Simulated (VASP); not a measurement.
Here is a VASP 6.6.1 calculation.

INCAR

```
SYSTEM = Mg7CoO8
ALGO = Normal
EDIFF = 1E-6
ENCUT = 520
ISIF = 2
ISMEAR = 0
LASPH = .True.
LCHARG = .False.
LDAU = .True.
LDAUJ = 0 0 0
LDAUL = -1 2 -1
LDAUPRINT = 1
LDAUTYPE = 2
LDAUU = 0 3.2 0
LMAXMIX = 4
LREAL = Auto
LWAVE = .False.
NBANDS = 50
NELM = 150
PREC = Accurate
SIGMA = 0.01
```

File KPOINTS:

```
k-points
0
Gamma
  2 2 2
  0 0 0
```

File POSCAR:

```
Mg7CoO8
1.0
    0.0000000000      4.3481000000      4.3481000000
    4.3481000000      0.0000000000      4.3481000000
    4.3481000000      4.3481000000      0.0000000000
Mg Co O
7 1 8
Direct
    0.9878010300      0.0057530400      0.9997875400
    0.0118038800      0.9804527600      0.5056642300
    0.9940867800      0.4995929100      0.5018981300
    0.4854816700      0.0118115900      0.0032462600
    0.5000057000      0.0016869000      0.4901239900
    0.4926855500      0.5014766500      0.9922720000
    0.5042112800      0.4837419100      0.5051861700
    0.9925552600      0.4956245300      0.0071453000
    0.2465326700      0.2464134700      0.2544617500
    0.2505876800      0.2420425700      0.7473136800
    0.2398825400      0.7674873200      0.2447471300
    0.2519085200      0.7454308000      0.7508721200
    0.7450322800      0.2540688200      0.2419650800
    0.7568658400      0.2451120500      0.7499844900
    0.7513899700      0.7565027500      0.2479999100
    0.7497856600      0.7444421100      0.7378618100
```

Potentials or basis: VASP PAW LDA potentials, release 64 (Mg, Co, O).

Launch:

```sh
$ cat potpaw_LDA.64/Mg/POTCAR potpaw_LDA.64/Co/POTCAR potpaw_LDA.64/O/POTCAR > POTCAR
$ mpirun -np 1 vasp_std > vasp.out
```

Question: What does it give for the largest force?

Answer: 0.680 eV/Å.

Question: Estimate the pressure.

Answer: -21.0 GPa.

Eigenvalues of the final occupation matrices:
| site | spin | trace | eigenvalues |
| --- | --- | --- | --- |
| site 8 d | 1 | 3.67 | 0.35 0.47 0.95 0.95 0.95 |
| site 8 d | 2 | 3.67 | 0.35 0.47 0.95 0.95 0.95 |

Caveat: the k points lie up to 0.63 Å⁻¹ apart; an odd number of electrons without spin polarisation forces a metal; a magnetic or distorted state may lie lower; the run has no spin polarisation; U without spin polarisation on a metal has little footing. Spin polarisation is off, so any magnetic state and its effect on volume and gap are missing.

Run time: the LDA+U single point behind this (16 atoms in its input) took 91 s (wall time) on one MPI rank of Intel Xeon 6975P-C (Granite Rapids). The host was shared, so the time is rough.
